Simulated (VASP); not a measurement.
# Cs (I4/mmm) in VASP: settings compared

The runs below take Cs through relaxation of cell and atoms, with RPBE, revPBE.

All numbers are computed with VASP 6.6.1; they aren't measurements. Logs are shortened: lines on timing, memory, paths and dates and some standing lists are left out, and cuts for length are marked.

**1. The cell of the first run**

It takes space group I4/mmm (No. 139, tetragonal). The conventional cell has a = 5.500 Å, b = 5.500 Å, c = 8.194 Å, α = 90.00°, β = 90.00°, γ = 90.00°.

**2. Relaxation of cell and atoms, RPBE**

The input, INCAR:

```
SYSTEM = Cs
ALGO = Normal
EDIFF = 1E-6
EDIFFG = -0.01
ENCUT = 600
GGA = RP
IBRION = 2
ISIF = 3
ISMEAR = -1
LASPH = .True.
LCHARG = .False.
LREAL = .False.
LWAVE = .False.
NELM = 60
NSW = 60
PREC = Accurate
SIGMA = 0.05
```

The input, KPOINTS:

```
k-points
0
Gamma
  7 7 7
  0 0 0
```

The input, POSCAR:

```
Cs
1.0
   -2.7500754600      2.7500754600      4.0972389800
    2.7500754600     -2.7500754600      4.0972389800
    2.7500754600      2.7500754600     -4.0972389800
Cs
1
Direct
    0.0000000000      0.0000000000      0.0000000000
```

Potentials or basis: VASP PAW PBE potentials, release 64 (Cs_sv).

Launch:

```sh
$ cat potpaw_PBE.64/Cs_sv/POTCAR > POTCAR
$ mpirun -np 1 vasp_std > vasp.out
```

OUTCAR:

```text
SYSTEM = Cs
   EDIFF = 1E-6
   EDIFFG = -0.01
   ENCUT = 600
   GGA = RP
   IBRION = 2
   ISIF = 3
   ISMEAR = -1
   LASPH = .True.
   LREAL = .False.
   NELM = 60
   NSW = 60
   PREC = Accurate

 ion  position               nearest neighbor table
   1  0.000  0.000  0.000-

  LATTYP: Found a body centered tetragonal cell.
 ALAT       =     5.5001509200
 C/A-ratio  =     1.4898642018

  Lattice vectors:

 A1 = (  -2.7500754600,   2.7500754600,   4.0972389800)
 A2 = (   2.7500754600,  -2.7500754600,   4.0972389800)
 A3 = (   2.7500754600,   2.7500754600,  -4.0972389800)

Analysis of symmetry for initial positions (statically):
=====================================================================
 Subroutine PRICEL returns:
 Original cell was already a primitive cell.

 Routine SETGRP: Setting up the symmetry group for a
 body centered tetragonal supercell.

 Subroutine GETGRP returns: Found 16 space group operations
 (whereof 16 operations were pure point group operations)
 out of a pool of 16 trial point group operations.

The static configuration has the point symmetry D_4h.

Analysis of symmetry for dynamics (positions and initial velocities):
=====================================================================
 Subroutine PRICEL returns:
 Original cell was already a primitive cell.

 Routine SETGRP: Setting up the symmetry group for a
 body centered tetragonal supercell.

 Subroutine GETGRP returns: Found 16 space group operations
 (whereof 16 operations were pure point group operations)
 out of a pool of 16 trial point group operations.

The dynamic configuration has the point symmetry D_4h.

 Subroutine INISYM returns: Found 16 space group operations
 (whereof 16 operations are pure point group operations),
 and found     1 'primitive' translations

----------------------------------------------------------------------------------------

                                     Primitive cell

  volume of cell :     123.9483

  direct lattice vectors                    reciprocal lattice vectors
    -2.750075460  2.750075460  4.097238980     0.000000000  0.181813193  0.122033399
     2.750075460 -2.750075460  4.097238980     0.181813193  0.000000000  0.122033399
     2.750075460  2.750075460 -4.097238980     0.181813193  0.181813193  0.000000000

  length of vectors
     5.649176695  5.649176695  5.649176695     0.218970746  0.218970746  0.257122683

  position of ions in fractional coordinates (direct lattice)
     0.000000000  0.000000000  0.000000000

  ion indices of the primitive-cell ions
   primitive index   ion index
                 1           1

----------------------------------------------------------------------------------------

 KPOINTS: k-points

Automatic generation of k-mesh.
 Grid dimensions read from file:
 generate k-points for:    7    7    7

 Generating k-lattice:

  Cartesian coordinates                     Fractional coordinates (reciprocal lattice)
     0.000000000  0.025973313  0.017433343     0.142857143  0.000000000  0.000000000
     0.025973313  0.000000000  0.017433343     0.000000000  0.142857143  0.000000000
     0.025973313  0.025973313  0.000000000     0.000000000  0.000000000  0.142857143

  Length of vectors
     0.031281535  0.031281535  0.036731812

  Shift w.r.t. Gamma in fractional coordinates (k-lattice)
     0.000000000  0.000000000  0.000000000

 Subroutine IBZKPT returns following result:
 ===========================================

 Found     40 irreducible k-points:

 Following reciprocal coordinates:
            Coordinates               Weight
  0.000000  0.000000  0.000000      1.000000
  0.142857 -0.000000  0.000000      8.000000
  0.285714 -0.000000  0.000000      8.000000
  0.428571 -0.000000  0.000000      8.000000
  0.142857  0.142857  0.000000      8.000000
  0.285714  0.142857  0.000000     16.000000
[... 16 lines left out ...]
 -0.142857  0.285714  0.142857      8.000000
 -0.428571  0.428571  0.142857      8.000000
 [... further k-points ...]
   k-points           NKPTS =     40   k-points in BZ     NKDIM =     40   number of bands    NBANDS=      8
   number of dos      NEDOS =    301   number of ions     NIONS =      1
   total plane-waves  NPLWV = 110592
   dimension x,y,z NGX =    48 NGY =   48 NGZ =   48
   dimension x,y,z NGXF=    96 NGYF=   96 NGZF=   96
   ions per type =               1
   NGX,Y,Z   is equivalent  to a cutoff of  14.13, 14.13, 14.13 a.u.
   NGXF,Y,Z  is equivalent  to a cutoff of  28.25, 28.25, 28.25 a.u.
 SYSTEM =  Cs
   PREC   = accura    normal or accurate (medium, high low for compatibility)
   ISTART =      0    job   : 0-new  1-cont  2-samecut
   ICHARG =      2    charge: 1-file 2-atom 10-const
   ISPIN  =      1    spin polarized calculation?
   LNONCOLLINEAR =      F non collinear calculations
   LSORBIT =      F    spin-orbit coupling
   LASPH  =      T    aspherical Exc in radial PAW
   ENCUT  =  600.0 eV  44.10 Ry    6.64 a.u.  11.28 11.28 11.28*2*pi/ulx,y,z
   NELM   =     60;   NELMIN=  2; NELMDL= -5     # of ELM steps
   EDIFF  = 0.1E-05   stopping-criterion for ELM
   LREAL  =      F    real-space projection
   EDIFFG = -.1E-01   stopping-criterion for IOM
   NSW    =     60    number of steps for IOM
   IBRION =      2    ionic relax: 0-MD 1-quasi-New 2-CG
   NFREE  =      1    steps in history (QN), initial steepest desc. (CG)
   ISIF   =      3    stress and relaxation
   ISYM   =      2    0-nonsym 1-usesym 2-fastsym
   POTIM  = 0.5000    time-step for ionic-motion
   TEBEG  =    0.0;   TEEND  =   0.0 temperature during run
   PSTRESS=    0.0 pullay stress
   NELECT =       9.0000    total number of electrons
   NUPDOWN=      -1.0000    fix difference up-down
   EMIN   =  10.00;   EMAX   =-10.00  energy-range for DOS
   EFERMI =   0.00;   METHOD = LEGACY
   ISMEAR =    -1;   SIGMA  =   0.05  broadening in eV -4-tet -1-fermi 0-gaus
   EFERMI_NEDOS =   21; number of points for ismear=-14 and -15
   IALGO  =     38    algorithm
   IMIX   =      4    mixing-type and parameters
     AMIX     =   0.40;   BMIX     =  1.00
     AMIX_MAG =   1.60;   BMIX_MAG =  1.00
  volume/ion in A,a.u.               =     123.95       836.44
  Fermi-wavevector in a.u.,A,eV,Ry     =   0.682981  1.290648  6.346621  0.466463
  Thomas-Fermi vector in A             =   1.762213
   LORBIT       =      0    0 simple, 1 ext, 2 COOP (PROOUT), +10 PAW based schemes
   GGA     = RP    functional components
   LHFCALC =     F    Hartree Fock is set to
   AEXX    =    0.0000 exact exchange contribution
   IVDW    =     0    specifies the selected vdW correction
   LEPSILON=     F    determine dielectric tensor
   LRPA    =     F    only Hartree local field effects (RPA)
 conjugate gradient relaxation of ions
 non-spin polarized calculation
  energy-cutoff  :      600.00
  volume of cell :      123.95
 maximum number of plane-waves:      4160
 NGX is ok and might be reduce to    48

--------------------------------------- Ionic step        1  -------------------------------------------

 number of electron       9.0000001 magnetization

 Free energy of the ion-electron system (eV)
  ---------------------------------------------------
  ext. energy  EPLUGINS =         0.00000000
  ---------------------------------------------------
  free energy    TOTEN  =        -0.74537507 eV

  energy without entropy =       -0.73875470  energy(sigma->0) =       -0.74206488

------------------------ aborting loop because EDIFF is reached ----------------------------------------

  FORCE on cell =-STRESS in cart. coord.  units (eV):
  Direction    XX          YY          ZZ          XY          YZ          ZX
  --------------------------------------------------------------------------------------
  -------------------------------------------------------------------------------------
  Total        0.0926595      0.0926595      0.0447022      0.0000000     -0.0000000      0.0000000
  in kB        1.1977331      1.1977331      0.5778288      0.0000000     -0.0000000      0.0000000
  external PRESSURE =       0.9910983 kB  Pullay stress =       0.0000000 kB
[... 86 lines left out ...]
  FREE ENERGIE OF THE ION-ELECTRON SYSTEM (eV)
  ---------------------------------------------------
  free  energy   TOTEN  =        -0.7477296842 eV

  energy  without entropy=       -0.7411147024  energy(sigma->0) =       -0.74442219

[... ionic steps 4 to 8 ...]

--------------------------------------- Ionic step        9  -------------------------------------------

 number of electron       8.9999999 magnetization

------------------------ aborting loop because EDIFF is reached ----------------------------------------

  FORCE on cell =-STRESS in cart. coord.  units (eV):
  Direction    XX          YY          ZZ          XY          YZ          ZX
  --------------------------------------------------------------------------------------
  -------------------------------------------------------------------------------------
  Total       -0.0008441     -0.0008441      0.0157780      0.0000000     -0.0000000      0.0000000
  in kB       -0.0103478     -0.0103478      0.1934283      0.0000000     -0.0000000      0.0000000
  external PRESSURE =       0.0575775 kB  Pullay stress =       0.0000000 kB
[... 55 lines left out ...]
  energy  without entropy=       -0.7420611610  energy(sigma->0) =       -0.74518987

--------------------------------------- Ionic step       11  -------------------------------------------

 number of electron       8.9999999 magnetization

 Free energy of the ion-electron system (eV)
  ---------------------------------------------------
  ext. energy  EPLUGINS =         0.00000000
  ---------------------------------------------------
  free energy    TOTEN  =        -0.74832786 eV

  energy without entropy =       -0.74207296  energy(sigma->0) =       -0.74520041

 E-fermi :   0.3177     XC(G=0):  -4.9605

 val. band max:        0.1741889713   @ k =  -0.4286   0.2857   0.0000
 cond. band min:       0.4195386952   @ k =   0.2857   0.2857   0.0000
 fundamental gap:      0.2453497239
 Fermi energy:         0.3177308749

 k-point     1 :       0.0000    0.0000    0.0000
  band No.  band energies     occupation
      1     -23.7088      2.00000
      2     -10.4850      2.00000
      3     -10.4843      2.00000
      4     -10.4843      2.00000
      5      -1.2590      2.00000
      6       2.6803      0.00000
      7       2.6811      0.00000
      8       2.6811      0.00000
[... 243 lines left out ...]
 k-point    24 :      -0.4286    0.4286    0.1429
  band No.  band energies     occupation
      1     -23.7049      2.00000
      2     -10.5521      2.00000
      3     -10.5228      2.00000
      4     -10.5128      2.00000
      5       0.6567      0.00227
      6       1.4276      0.00000
      7       1.5441      0.00000
      8       2.8183      0.00000

 [... further k-points ...]

------------------------ aborting loop because EDIFF is reached ----------------------------------------

  FORCE on cell =-STRESS in cart. coord.  units (eV):
  Direction    XX          YY          ZZ          XY          YZ          ZX
  --------------------------------------------------------------------------------------
  -------------------------------------------------------------------------------------
  Total       -0.0063872     -0.0063872     -0.0083839      0.0000000      0.0000000     -0.0000000
  in kB       -0.0781196     -0.0781196     -0.1025413      0.0000000      0.0000000     -0.0000000
  external PRESSURE =      -0.0862601 kB  Pullay stress =       0.0000000 kB
[... 16 lines left out ...]
  FREE ENERGIE OF THE ION-ELECTRON SYSTEM (eV)
  ---------------------------------------------------
  free  energy   TOTEN  =        -0.7483278616 eV

  energy  without entropy=       -0.7420729641  energy(sigma->0) =       -0.74520041

 reached required accuracy - stopping structural energy minimisation
```

Run time: 3.8 min. Hardware: 1 thread of Intel Xeon Platinum 8259CL at 2.50GHz (Skylake/Cascade Lake), shared host; peak memory 0.35 GiB.

What came out:

```yaml
Free_energy: -0.7483 eV
Relaxed_volume: 131.00 Å³/atom
Relaxed_cell: a = 5.701 Å, b = 5.701 Å, c = 5.701 Å, α = 120.01°, β = 120.01°, γ = 89.98°
Space_group_after_relaxing_to_0.1_Å: Fm-3m (No. 225)
Energy_gained_by_relaxing: 3.0 meV/atom
Ionic_steps: 11
Pressure_after_relaxing: 0.0 GPa
Band_gap_on_the_k_mesh: zero (an odd number of electrons rules out a gap without spin polarisation)
```

Step by step:
```tsv
step	energy change (eV)	largest force (eV/Å)	pressure (GPa)	volume (Å³)
1	0.0000	0.0000	0.10	123.95
2	-0.0009	0.0000	0.08	125.33
3	-0.0024	0.0000	0.02	129.53
4	-0.0025	0.0000	-0.01	131.59
5	-0.0026	0.0000	0.00	131.55
6	-0.0028	0.0000	-0.01	131.40
7	-0.0029	0.0000	-0.01	131.08
8	-0.0026	0.0000	-0.01	130.32
9	-0.0029	0.0000	0.01	130.69
10	-0.0029	0.0000	0.01	130.92
11	-0.0030	0.0000	-0.01	131.00
```

Final structure:
```yaml
crystal:
  lattice:
    - [-2.84993, 2.84993, 4.03210]
    - [2.84993, -2.84993, 4.03210]
    - [2.84993, 2.84993, -4.03210]
  atoms:
    - { symbol: Cs, position: [0.00000, 0.00000, 0.00000] }
```

Caveat: the PAW data sets were made with another functional, which shifts forces and pressure a little; spin-orbit coupling is left out, which moves the levels of the heavy elements.

**3. Relaxation of cell and atoms, revPBE**

The input, INCAR:

```
ALGO     = Normal         # electronic algorithm
EDIFF    = 1E-7           # SCF threshold, eV
EDIFFG   = -0.01          # ionic threshold
ENCUT    = 600            # plane-wave cutoff, eV
GGA      = RE             # functional
IBRION   = 2              # ionic algorithm
ISIF     = 3              # what is computed and relaxed
ISMEAR   = -1             # smearing method
LASPH    = True           # aspherical terms in the spheres
LCHARG   = False          # write CHGCAR
LREAL    = False          # projectors in reciprocal space
LWAVE    = False          # write WAVECAR
NELM     = 60             # most SCF steps
NSW      = 60             # ionic steps
PREC     = Accurate       # precision mode
SIGMA    = 0.05           # smearing width, eV
```

The input, KPOINTS:

```
k-points
0
Gamma
  7 7 7
```

POSCAR is that of step 2.

Potentials or basis: VASP PAW PBE potentials, release 64 (Cs_sv).

Launch:

```sh
$ cat potpaw_PBE.64/Cs_sv/POTCAR > POTCAR
$ mpirun -np 1 vasp_std > vasp.out
```

Wall time 3.9 min (1 thread of Intel Xeon Platinum 8259CL at 2.50GHz (Skylake/Cascade Lake), shared host); peak memory 0.36 GiB.

Results (log left out):

* Free energy: -0.7636 eV
* Relaxed volume: 128.52 Å³/atom
* Relaxed cell: a = 5.666 Å, b = 5.666 Å, c = 5.666 Å, α = 120.05°, β = 120.05°, γ = 89.91°
* Space group after relaxing (to 0.1 Å): Fm-3m (No. 225)
* Energy gained by relaxing: 1.7 meV/atom
* Ionic steps: 8
* Pressure after relaxing: 0.0 GPa
* Band gap on the k mesh: zero (an odd number of electrons rules out a gap without spin polarisation)

The path:
```csv
step,energy change (eV),largest force (eV/Å),pressure (GPa),volume (Å³)
1,0.0000,0.0000,0.07,123.95
2,-0.0004,0.0000,0.05,124.88
3,-0.0012,0.0000,0.01,127.68
4,-0.0006,0.0000,-0.06,133.41
5,-0.0013,0.0000,-0.01,129.32
6,-0.0014,0.0000,-0.01,129.24
7,-0.0016,0.0000,0.00,129.01
8,-0.0017,0.0000,0.00,128.52
```

Final structure:
```xyz
1
Lattice="-2.8308 2.8308 4.0096 2.8308 -2.8308 4.0096 2.8308 2.8308 -4.0096" Properties=species:S:1:pos:R:3 pbc="T T T"
Cs   -2.8308    2.8308    4.0096
```

Levels at points of the mesh, in eV from the Fermi level:
```tsv
k point	band 3	band 4	band 5	band 6	band 7	band 8
(0.00, 0.00, 0.00)	-10.78	-10.78	-1.60	2.37	2.37	2.37
```

Caveat: the PAW data sets were made with another functional, which shifts forces and pressure a little; spin-orbit coupling is left out, which moves the levels of the heavy elements.

The gap in the log of VASP goes by the Fermi energy; the results here count the filled bands.